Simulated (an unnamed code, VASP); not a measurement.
# Two plane-wave programs on VGe3

Contents of POSCAR:

```
VGe3
1.0
    4.7680000000      0.0000000000      0.0000000000
    0.0000000000      4.7680000000      0.0000000000
    0.0000000000      0.0000000000      4.7680000000
V Ge
2 6
Direct
    0.0000000000      0.0000000000      0.0000000000
    0.5000000000      0.5000000000      0.5000000000
    0.2500000000      0.0000000000      0.5000000000
    0.5000000000      0.7500000000      0.0000000000
    0.7500000000      0.0000000000      0.5000000000
    0.5000000000      0.2500000000      0.0000000000
    0.0000000000      0.5000000000      0.7500000000
    0.0000000000      0.5000000000      0.2500000000
```

Contents of INCAR.step1:

```
ALGO = Normal
EDIFF = 1E-5
EDIFFG = -0.005
ENCUT = 550
GGA = PE
GGA_COMPAT = F
IBRION = 2
ISIF = 3
ISMEAR = 0
ISPIN = 2
KPAR = 4
LASPH = T
LCHARG = F
LMAXMIX = 4
LREAL = F
LWAVE = T
MAGMOM = 1.46 1.46 0 0 0 0 0 0
NELM = 200
NELMIN = 4
NSW = 100
PREC = Accurate
SIGMA = 0.1
```

File INCAR.step2:

```
ALGO = Normal
EDIFF = 1E-7
EDIFFG = -0.05
ENCUT = 550
GGA_COMPAT = F
IBRION = 2
ISIF = 3
ISMEAR = 0
ISPIN = 2
ISTART = 1
KPAR = 4
LASPH = T
LCHARG = F
LMAXMIX = 4
LMIXTAU = T
LORBIT = 11
LREAL = F
LWAVE = F
MAGMOM = 1.46 1.46 0 0 0 0 0 0
METAGGA = R2SCAN
NELM = 200
NELMIN = 4
NSW = 100
PREC = Accurate
SIGMA = 0.1
```

Contents of KPOINTS:

```
k-points
0
Gamma
  4 4 4
```

Input for the unnamed code:

```yaml
crystal:
  lattice:
    - [4.768, 0.0, 0.0]
    - [0.0, 4.768, 0.0]
    - [0.0, 0.0, 4.768]
  atoms:
    - { symbol: V, position: [0.0, 0.0, 0.0], spin: 1.46 }
    - { symbol: V, position: [0.5, 0.5, 0.5], spin: 1.46 }
    - { symbol: Ge, position: [0.25, 0.0, 0.5] }
    - { symbol: Ge, position: [0.5, 0.75, 0.0] }
    - { symbol: Ge, position: [0.75, 0.0, 0.5] }
    - { symbol: Ge, position: [0.5, 0.25, 0.0] }
    - { symbol: Ge, position: [0.0, 0.5, 0.75] }
    - { symbol: Ge, position: [0.0, 0.5, 0.25] }
basis:
  ecutwfc: 500
kpoints:
  mp_grid: { grid: [4, 4, 4] }
hamiltonian:
  xc: r2scan
scf:
  occupations: { method: gaussian, width: 0.1 }
output:
  forces: true
  stress: true
  eigenvalues: true
  populations: true
magnetization:
  spin_polarized: true
relax:
  adjacent_minimum: "off"
  f_tol: 0.05
  max_steps: 80
  cell: { stress_tol: 0.5 }
```

Alike in both runs: task relaxation of cell and atoms; functional r2SCAN; k mesh 4 × 4 × 4; occupations gaussian, width 0.1 eV; collinear spin.

```csv
,VASP,unnamed code
version,VASP 6.6.1,unnamed code
potentials or method,"VASP PAW PBE potentials, release 64 (V_sv, Ge_d), cutoff 550 eV","scalar-relativistic, plane waves, PAW"
valence electrons in the cell,110,110
```

The unnamed code gave:

```
gap on the k mesh at the Fermi level, each at its own relaxed structure (eV)  : none
net moment per atom (μB)                                                      : 0.42
size of the moment on the site where the two differ most (μB)                 : 1.71
relaxed volume (Å³/atom)                                                      : 16.18
relaxed length of the cell vector where the two differ most in proportion (Å) : 5.059
```

Task: Estimate VASP's values.

Result: gap on the k mesh at the Fermi level, each at its own relaxed structure (eV): none; net moment per atom (μB): 0.00; size of the moment on the site where the two differ most (μB): 0.00; relaxed volume (Å³/atom): 15.79; relaxed length of the cell vector where the two differ most in proportion (Å): 5.018.

The net moments are unlike, so the other rows may belong to different states. VASP's potentials were made for PBE, not for r2SCAN. Site moments also hang on the region over which each program counts them. A gap of «none» marks a metal or a gap that the smearing closes.

Noted on VASP's run: the volume moved by over 15 %.

Time and hardware:

|  | unnamed code | VASP |
| --- | --- | --- |
| wall time | 35 s | not given |
| run on | 2 threads | 4 cores (one MPI rank each) |
| processor | AMD EPYC 9R45 (Zen 5) | AMD EPYC 9R45 (Zen 5) |
| launch command | `dft run input.yaml --threads 2 --pin off --max-ram 5120MiB --backend cpu --events-out ev --progress --plain --runs-dir out` | `mpirun -np 4 vasp_std > vasp.out` |

Each time is that of a single run on a host shared with other jobs, which can slow it. The unnamed code's time covers its whole relaxation, of 5 steps. The unnamed code was a development build.
